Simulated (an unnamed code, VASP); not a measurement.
## Zr in VASP and in the unnamed code

```
CELL_PARAMETERS angstrom
3.23110 0.00000 0.00000
-1.61555 2.79821 0.00000
0.00000 0.00000 23.76270
ATOMIC_POSITIONS crystal
Zr 0.83333 0.16667 0.34113
Zr 0.16667 0.83333 0.44338
Zr 0.83333 0.16667 0.55662
Zr 0.16667 0.83333 0.65887
```

Alike in both runs: functional PBE; k mesh 15 × 15 × 1; occupations fermi-dirac, width 0.08 eV; no spin polarisation.

The unnamed code relaxed the structure, and its values are those at the end. VASP's run is a single point on that final structure, the one shown.

|  | VASP | unnamed code |
| --- | --- | --- |
| version | VASP 6.6.1 | unnamed code |
| potentials or method | VASP PAW PBE potentials, release 64 (Zr_sv), cutoff 520 eV | all-electron LAPW, scalar-relativistic |

|  | VASP | unnamed code | unnamed code less VASP |
| --- | --- | --- | --- |
| rms of the force components (eV/Å) | 0.005 | 0.004 | -0.0006 |

The unnamed code ran all-electron here, and VASP with PAW potentials.

Cost of the runs:

- unnamed code: 222 s of wall time on 1 thread of an Intel Xeon Platinum 8488C (Sapphire Rapids), started by `dft run input.yaml --threads 1 --pin off --max-ram 3584MiB --backend cpu --events-out ev --progress --plain --runs-dir out`.

Each time is that of a single run on a host shared with other jobs, which can slow it. The unnamed code's time covers its whole relaxation, of 3 steps. The unnamed code was a development build.
